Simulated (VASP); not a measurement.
# Co14NiW5 in VASP: notebook

Co14NiW5 is run at these levels: PBE; tasks: single point.

Program: VASP 6.6.1. These are calculated values, not measurements. Logs are shortened: lines on timing, memory, paths and dates and some standing lists are left out, and cuts for length are marked.

### 1 The cell of the first run

The cell holds a disordered packing, 20 atoms: a = 6.412 Å, b = 6.156 Å, c = 6.644 Å, α = 89.00°, β = 94.63°, γ = 91.19°.

### 2 Single point, PBE

Contents of INCAR:

```
  PREC = Accurate
  ENCUT = 520
  EDIFF = 1E-6
  ISMEAR = -1
  SIGMA = 0.112
  LREAL = Auto
  LASPH = T
  NELM = 60
  ALGO = Normal
  ISIF = 2
  LWAVE = F
  LCHARG = F
  GGA = PE
  NBANDS = 119
  ISYM = 0
```

Contents of KPOINTS:

```
Automatic mesh
0
Gamma
  1 1 1
  0.25 0.25 0.25
```

Contents of POSCAR:

```
Co14NiW5
1.0
    6.4067140000     -0.0639040000     -0.2633820000
   -0.0639040000      6.1558140000      0.0545630000
   -0.2633820000      0.0545630000      6.6380590000
Co W Ni
14 5 1
Direct
    0.7504373174      0.9008190072      0.4825740919
    0.4092459716      0.2506437443      0.6736100339
    0.2423950904      0.4798658419      0.8561506585
    0.3250129072      0.3492358469      0.2778936123
    0.4320692939      0.6099878630      0.5254866682
    0.5512353877      0.0469532908      0.1775822671
    0.2671240353      0.7370102785      0.1202299002
    0.8775391982      0.2058382786      0.8336438220
    0.9449187342      0.5315747939      0.0896125314
    0.5820101630      0.3924641278      0.9871085781
    0.3379953674      0.9656604842      0.4871786411
    0.6298872355      0.6822222864      0.1782492239
    0.7678935883      0.5635523858      0.7043015496
    0.2693110926      0.1317293154      0.9750177194
    0.0513532101      0.6106444063      0.4393873149
    0.0618566263      0.8692262716      0.7696907076
    0.5498447425      0.8929984944      0.7978784960
    0.9377919834     -0.0339315363      0.1382417563
    0.7091885750      0.3443166146      0.3884857844
    0.0670153730      0.1876657803      0.4575245618
```

Potentials or basis: VASP PAW PBE potentials, release 64 (Co, W_sv, Ni).

The run is started by

```bash
$ cat potpaw_PBE.64/Co/POTCAR potpaw_PBE.64/W_sv/POTCAR potpaw_PBE.64/Ni/POTCAR > POTCAR
$ mpirun -np 1 vasp_std > vasp.out
```

OUTCAR:

```text
PREC = Accurate
   ENCUT = 520
   EDIFF = 1E-6
   ISMEAR = -1
   LREAL = Auto
   LASPH = T
   NELM = 60
   ISIF = 2
   GGA = PE
   ISYM = 0

 ion  position               nearest neighbor table
   1  0.750  0.901  0.483-   6 2.47  12 2.51  13 2.52  17 2.54  16 2.66  20 2.68  11 2.69  18 2.69
                            15 2.69   5 2.72  19 2.80   8 3.07
   2  0.409  0.251  0.674-  11 2.18   3 2.22  14 2.36   5 2.41  10 2.45  17 2.50  20 2.55   4 2.70
                            19 2.85  13 2.97   8 3.12  16 3.29
   3  0.242  0.480  0.856-   2 2.22  14 2.28  10 2.35   7 2.38   9 2.58   5 2.70  16 2.72   8 2.85
                             4 2.91  15 3.04  17 3.22
   4  0.325  0.349  0.278-  20 2.32   5 2.37  14 2.43  19 2.51   6 2.51   7 2.61  10 2.65   2 2.70
                            15 2.70  11 2.72   9 2.89  12 2.91   3 2.91
   5  0.432  0.610  0.525-  11 2.29   4 2.37  13 2.39   2 2.41  15 2.46  17 2.59  19 2.66   3 2.70
                             1 2.72  12 2.75   7 2.91
   6  0.551  0.047  0.178-  14 2.23  12 2.31  10 2.47   1 2.47  19 2.47   4 2.51  18 2.57  11 2.60
                             7 2.62  17 2.71
   7  0.267  0.737  0.120-  12 2.36   3 2.38   9 2.40  18 2.58  14 2.60   4 2.61   6 2.62  16 2.70
                            15 2.72  11 2.84   5 2.91  17 3.05
   8  0.878  0.206  0.834-  13 2.45  16 2.47  18 2.49  10 2.53  14 2.66   9 2.66  17 2.82   3 2.85
                            20 2.87   1 3.07   2 3.12  19 3.17
   9  0.945  0.532  0.090-  12 2.36   7 2.40  15 2.42  10 2.51   3 2.58   8 2.66  18 2.70  13 2.72
                            19 2.81   4 2.89  16 3.07
  10  0.582  0.392  0.987-  12 2.21   3 2.35   2 2.45   6 2.47   9 2.51  13 2.51   8 2.53  14 2.54
                             4 2.65  19 2.74
  11  0.338  0.966  0.487-   2 2.18  20 2.23   5 2.29  17 2.42   6 2.60   1 2.69   4 2.72  16 2.73
                            15 2.83   7 2.84
  12  0.630  0.682  0.178-  10 2.21   6 2.31   7 2.36   9 2.36   1 2.51  19 2.52  18 2.64   5 2.75
                            17 2.83   4 2.91  15 3.13
  13  0.768  0.564  0.704-   5 2.39   8 2.45  10 2.51  19 2.51   1 2.52  17 2.60  15 2.64  16 2.65
                             9 2.72   2 2.97
  14  0.269  0.132  0.975-   6 2.23   3 2.28   2 2.36   4 2.43  16 2.44  10 2.54   7 2.60  18 2.64
                             8 2.66  17 2.70
  15  0.051  0.611  0.439-   9 2.42   5 2.46  20 2.61  13 2.64   1 2.69   4 2.70  19 2.71   7 2.72
                            16 2.73  11 2.83  18 3.00   3 3.04  12 3.13
  16  0.062  0.869  0.770-  14 2.44   8 2.47  13 2.65   1 2.66   7 2.70  18 2.71   3 2.72  15 2.73
                            11 2.73  20 2.83   9 3.07  17 3.12   2 3.29  17 3.31
  17  0.550  0.893  0.798-  11 2.42   2 2.50   1 2.54   5 2.59  13 2.60  14 2.70   6 2.71   8 2.82
                            12 2.83   7 3.05  16 3.12   3 3.22  18 3.25  16 3.31
  18  0.938  0.966  0.138-   8 2.49   6 2.57   7 2.58  20 2.61  12 2.64  14 2.64   1 2.69   9 2.70
                            16 2.71  15 3.00  17 3.25  19 3.32
  19  0.709  0.344  0.388-   6 2.47  20 2.51  13 2.51   4 2.51  12 2.52   5 2.66  15 2.71  10 2.74
                             1 2.80   9 2.81   2 2.85   8 3.17  18 3.32
  20  0.067  0.188  0.458-  11 2.23   4 2.32  19 2.51   2 2.55  15 2.61  18 2.61   1 2.68  16 2.83
                             8 2.87

IMPORTANT INFORMATION: All symmetrisations will be switched off!
NOSYMM: (Re-)initialisation of all symmetry stuff for point group C_1.

----------------------------------------------------------------------------------------

                                     Primitive cell

  volume of cell :     261.3240

  direct lattice vectors                    reciprocal lattice vectors
     6.406714000 -0.063904000 -0.263382000     0.156356410  0.001568274  0.006190950
    -0.063904000  6.155814000  0.054563000     0.001568274  0.162475619 -0.001273279
    -0.263382000  0.054563000  6.638059000     0.006190950 -0.001273279  0.150902554

  length of vectors
     6.412444002  6.156387483  6.643506189     0.156486787  0.162488177  0.151034864

  position of ions in fractional coordinates (direct lattice)
     0.750437317  0.900819007  0.482574092
     0.409245972  0.250643744  0.673610034
     0.242395090  0.479865842  0.856150658
     0.325012907  0.349235847  0.277893612
     0.432069294  0.609987863  0.525486668
     0.551235388  0.046953291  0.177582267
[... 12 lines left out ...]
     0.709188575  0.344316615  0.388485784
     0.067015373  0.187665780  0.457524562

  ion indices of the primitive-cell ions
   primitive index   ion index
                 1           1
                 2           2
                 3           3
                 4           4
                 5           5
                 6           6
[... 12 lines left out ...]
                19          19
                20          20

----------------------------------------------------------------------------------------

 KPOINTS: Automatic mesh

Automatic generation of k-mesh.
 Grid dimensions read from file:
 generate k-points for:    1    1    1

 Generating k-lattice:

  Cartesian coordinates                     Fractional coordinates (reciprocal lattice)
     0.156356410  0.001568274  0.006190950     1.000000000 -0.000000000 -0.000000000
     0.001568274  0.162475619 -0.001273279    -0.000000000  1.000000000  0.000000000
     0.006190950 -0.001273279  0.150902554    -0.000000000  0.000000000  1.000000000

  Length of vectors
     0.156486787  0.162488177  0.151034864

  Shift w.r.t. Gamma in fractional coordinates (k-lattice)
     0.250000000  0.250000000  0.250000000

 Subroutine IBZKPT returns following result:
 ===========================================

 Found      1 irreducible k-points:

 Following reciprocal coordinates:
            Coordinates               Weight
  0.250000  0.250000  0.250000      2.000000
   k-points           NKPTS =      1   k-points in BZ     NKDIM =      1   number of bands    NBANDS=    119
   number of dos      NEDOS =    301   number of ions     NIONS =     20
   total plane-waves  NPLWV = 115200
   dimension x,y,z NGX =    48 NGY =   48 NGZ =   50
   dimension x,y,z NGXF=    96 NGYF=   96 NGZF=  100
   ions per type =              14   5   1
   NGX,Y,Z   is equivalent  to a cutoff of  12.44, 12.96, 12.51 a.u.
   NGXF,Y,Z  is equivalent  to a cutoff of  24.89, 25.92, 25.02 a.u.
 SYSTEM =  unknown system
   PREC   = accura    normal or accurate (medium, high low for compatibility)
   ISTART =      0    job   : 0-new  1-cont  2-samecut
   ICHARG =      2    charge: 1-file 2-atom 10-const
   ISPIN  =      1    spin polarized calculation?
   LNONCOLLINEAR =      F non collinear calculations
   LSORBIT =      F    spin-orbit coupling
   LASPH  =      T    aspherical Exc in radial PAW
   ENCUT  =  520.0 eV  38.22 Ry    6.18 a.u.  11.92 11.45 12.35*2*pi/ulx,y,z
   NELM   =     60;   NELMIN=  2; NELMDL= -5     # of ELM steps
   EDIFF  = 0.1E-05   stopping-criterion for ELM
   LREAL  =      T    real-space projection
   EDIFFG = 0.1E-04   stopping-criterion for IOM
   NSW    =      0    number of steps for IOM
   IBRION =     -1    ionic relax: 0-MD 1-quasi-New 2-CG
   NFREE  =      0    steps in history (QN), initial steepest desc. (CG)
   ISIF   =      2    stress and relaxation
   ISYM   =      0    0-nonsym 1-usesym 2-fastsym
   POTIM  = 0.5000    time-step for ionic-motion
   TEBEG  =    0.0;   TEEND  =   0.0 temperature during run
   PSTRESS=    0.0 pullay stress
   NELECT =     206.0000    total number of electrons
   NUPDOWN=      -1.0000    fix difference up-down
   EMIN   =  10.00;   EMAX   =-10.00  energy-range for DOS
   EFERMI =   0.00;   METHOD = LEGACY
   ISMEAR =    -1;   SIGMA  =   0.11  broadening in eV -4-tet -1-fermi 0-gaus
   EFERMI_NEDOS =   21; number of points for ismear=-14 and -15
   IALGO  =     38    algorithm
   IMIX   =      4    mixing-type and parameters
     AMIX     =   0.40;   BMIX     =  1.00
     AMIX_MAG =   1.60;   BMIX_MAG =  1.00
  volume/ion in A,a.u.               =      13.07        88.18
  Fermi-wavevector in a.u.,A,eV,Ry     =   1.512298  2.857830 31.117155  2.287046
  Thomas-Fermi vector in A             =   2.622241
   LORBIT       =      0    0 simple, 1 ext, 2 COOP (PROOUT), +10 PAW based schemes
   GGA     = PE    functional components
   LHFCALC =     F    Hartree Fock is set to
   AEXX    =    0.0000 exact exchange contribution
   IVDW    =     0    specifies the selected vdW correction
   LEPSILON=     F    determine dielectric tensor
   LRPA    =     F    only Hartree local field effects (RPA)
 non-spin polarized calculation
  energy-cutoff  :      520.00
  volume of cell :      261.32
 maximum number of plane-waves:      7033
 NGX is ok and might be reduce to    48
   NGX = 23   NGY = 23   NGZ = 25

 number of electron     206.0000011 magnetization

 Free energy of the ion-electron system (eV)
  ---------------------------------------------------
  ext. energy  EPLUGINS =         0.00000000
  ---------------------------------------------------
  free energy    TOTEN  =      -161.45159789 eV

  energy without entropy =     -160.01897886  energy(sigma->0) =     -160.73528838

 E-fermi :   9.4512     XC(G=0): -12.9830

 val. band max:        9.4043843389   @ k =   0.2500   0.2500   0.2500
 cond. band min:       9.4559661299   @ k =   0.2500   0.2500   0.2500
 fundamental gap:      0.0515817910
 Fermi energy:         9.4512335561

 k-point     1 :       0.2500    0.2500    0.2500
  band No.  band energies     occupation
      1     -65.0075      2.00000
      2     -64.9193      2.00000
      3     -64.7942      2.00000
      4     -64.6869      2.00000
      5     -64.6065      2.00000
      6     -29.2539      2.00000
[... 107 lines left out ...]
    114      10.2233      0.00203
    115      10.2815      0.00121
 [bands above 115 left out]

------------------------ aborting loop because EDIFF is reached ----------------------------------------

  FORCE on cell =-STRESS in cart. coord.  units (eV):
  Direction    XX          YY          ZZ          XY          YZ          ZX
  --------------------------------------------------------------------------------------
  -------------------------------------------------------------------------------------
  Total      -20.6515480    -14.1067768    -20.1395399     -6.1025020      9.2206133      4.6244433
  in kB     -126.6146419    -86.4886491   -123.4755201    -37.4144399     56.5315808     28.3524619
  external PRESSURE =    -112.1929370 kB  Pullay stress =       0.0000000 kB

 VOLUME and BASIS-vectors are now :
 -----------------------------------------------------------------------------
  energy-cutoff  :      520.00
  volume of cell :      261.32
      direct lattice vectors                 reciprocal lattice vectors
     6.406714000 -0.063904000 -0.263382000     0.156356410  0.001568274  0.006190950
    -0.063904000  6.155814000  0.054563000     0.001568274  0.162475619 -0.001273279
    -0.263382000  0.054563000  6.638059000     0.006190950 -0.001273279  0.150902554

 POSITION                                       TOTAL-FORCE (eV/Angst)
 -----------------------------------------------------------------------------------
      4.62317      5.52365      3.05485         0.045857      0.140796      0.132982
      2.42849      1.55352      4.37735         1.151644      0.988795     -0.684843
      1.29680      2.98519      5.64552        -1.614134      1.908137     -0.554161
      1.98675      2.14422      1.77813         0.021728      0.148889     -0.738590
      2.59076      3.75603      3.40770         0.894669     -0.090768     -0.102835
      3.48183      0.26350      1.03618         0.372312     -0.263648      0.034989
[... 12 lines left out ...]
      4.41925      2.09543      2.41079        -0.707779     -0.450614      0.088051
      0.29685      1.17592      3.02966        -1.449406      0.120084      0.883751
 -----------------------------------------------------------------------------------
    total drift:                                0.002474      0.000313     -0.004855

  FREE ENERGIE OF THE ION-ELECTRON SYSTEM (eV)
  ---------------------------------------------------
  free  energy   TOTEN  =      -161.4515978934 eV

  energy  without entropy=     -160.0189788573  energy(sigma->0) =     -160.73528838
```

It took 3.4 min on 1 thread of Intel Xeon Platinum 8488C (Sapphire Rapids), shared host; peak memory 0.35 GiB.

What came out:

```
Free energy   : -161.4516 eV
Pressure      : -11.2 GPa
Largest force : 2.560 eV/Å
```

Forces in eV/Å, atoms in the order of the input:
```
Co   0.046  0.141  0.133
Co   1.152  0.989 -0.685
Co  -1.614  1.908 -0.554
Co   0.022  0.149 -0.739
Co   0.895 -0.091 -0.103
Co   0.372 -0.264  0.035
Co   0.188  0.493  0.577
Co  -0.459 -0.214 -0.670
Co   0.515 -0.812 -1.068
Co   0.211 -1.381 -0.042
Co   0.397 -1.337 -1.536
Co   0.260  0.911  0.934
Co   0.610 -0.016  0.845
Co  -0.621 -0.083 -0.181
W   -0.069  0.973 -0.116
W    0.122 -1.073 -0.479
W    0.589 -0.280  1.803
W   -0.458  0.316  0.874
W   -0.708 -0.451  0.088
Ni  -1.449  0.120  0.884
```

Levels at points of the mesh, in eV from the Fermi level:
| k point | band 99 | band 100 | band 101 | band 102 | band 103 | band 104 | band 105 | band 106 | band 107 | band 108 |
| --- | --- | --- | --- | --- | --- | --- | --- | --- | --- | --- |
| (0.25, 0.25, 0.25) | -0.26 | -0.20 | -0.13 | -0.08 | -0.05 | 0.00 | 0.10 | 0.13 | 0.19 | 0.24 |

Caveat: the k points lie up to 1.02 Å⁻¹ apart, too coarse for converged energies, forces and pressures; the atoms stand as in a frame of molecular dynamics; spin-orbit coupling is left out, which moves the levels of the heavy elements; the run has no spin polarisation. Spin polarisation is off, so any magnetic state and its effect on volume and gap are missing.

### 3 Single point, PBE

Contents of INCAR:

```
PREC     = Accurate       # precision mode
ENCUT    = 520            # plane-wave cutoff, eV
EDIFF    = 1E-6           # SCF threshold, eV
ISMEAR   = -1             # smearing method
SIGMA    = 0.112          # smearing width, eV
LREAL    = Auto         
LASPH    = T              # aspherical terms in the spheres
NELM     = 60             # most SCF steps
ALGO     = Normal         # electronic algorithm
ISIF     = 2              # what is computed and relaxed
LWAVE    = F              # write WAVECAR
LCHARG   = F              # write CHGCAR
GGA      = PE             # functional
ISYM     = 0            
NBANDS   = 119            # bands
```

KPOINTS is that of step 2.

Contents of POSCAR:

```
Co14NiW5
1.0
    6.4067140000     -0.0639040000     -0.2633820000
   -0.0639040000      6.1558140000      0.0545630000
   -0.2633820000      0.0545630000      6.6380590000
Co W Ni
14 5 1
Direct
    0.7592682790      0.9031177591      0.5127528670
    0.3980942943      0.2577321288      0.6507664715
    0.1932744207      0.5005330176      0.8380560372
    0.3047379776      0.3320706255      0.2769453734
    0.4623954880      0.6276027260      0.5081149114
    0.5795021297      0.0514746740      0.1654781642
    0.3325638528      0.7556970225      0.1179709665
    0.8626285243      0.2092417034      0.7855580933
    0.9479768060      0.5379951809      0.0489753701
    0.5773369904      0.3924270661      0.9648317638
    0.3426905409      0.9385421814      0.4037204013
    0.6609807264      0.6553750064      0.2221958556
    0.7842280899      0.5700059688      0.6715281270
    0.2666624112      0.1281437550      0.9745005538
    0.0844101687      0.5800072728      0.4532239292
    0.0756644777      0.8993374529      0.7915286851
    0.5420269500      0.8552076739      0.8238241700
    0.9513508790     -0.0448942102      0.1823128207
    0.6917848585      0.3117462278      0.4021227998
    0.0670965913      0.1709432857      0.4664089090
```

Potentials or basis: VASP PAW PBE potentials, release 64 (Co, W_sv, Ni).

The run is started by

```bash
$ cat potpaw_PBE.64/Co/POTCAR potpaw_PBE.64/W_sv/POTCAR potpaw_PBE.64/Ni/POTCAR > POTCAR
$ mpirun -np 1 vasp_std > vasp.out
```

It took 3.1 min on 1 thread of Intel Xeon Platinum 8488C (Sapphire Rapids), shared host; peak memory 0.35 GiB.

It converged, with:

```
Free energy   : -160.9839 eV
Pressure      : -10.3 GPa
Largest force : 3.078 eV/Å
```

Forces on the atoms (eV/Å):
```
Co   0.195  0.867 -0.756
Co   0.729 -0.560 -0.326
Co   1.051  0.073 -1.511
Co   0.758  0.717 -1.088
Co   0.068 -1.267  0.920
Co   0.508 -0.696 -0.513
Co  -1.615 -1.383 -1.107
Co  -0.828 -0.109  0.467
Co  -0.104  0.236  0.476
Co  -0.102  0.143  0.166
Co  -0.566  1.691  1.218
Co   0.879  0.994 -0.163
Co   1.064 -0.446  2.104
Co   0.928  2.139  0.552
W   -0.892  0.958 -0.514
W   -0.862 -2.510 -1.560
W    0.164  0.110  0.350
W   -0.045 -0.623 -0.930
W   -0.083 -0.297  0.438
Ni  -1.247 -0.035  1.780
```

Stress tensor (GPa, compression positive):
```
-13.05  -2.02   0.26
 -2.02  -8.09   5.78
  0.26   5.78  -9.71
```

Levels at points of the mesh, in eV from the Fermi level:
| k point | band 101 | band 102 | band 103 | band 104 | band 105 | band 106 |
| --- | --- | --- | --- | --- | --- | --- |
| (0.25, 0.25, 0.25) | -0.13 | -0.07 | -0.04 | 0.01 | 0.05 | 0.10 |

Caveat: the k points lie up to 1.02 Å⁻¹ apart, too coarse for converged energies, forces and pressures; the atoms stand as in a frame of molecular dynamics; spin-orbit coupling is left out, which moves the levels of the heavy elements; the run has no spin polarisation.

(Continued in part 2 of 2.)
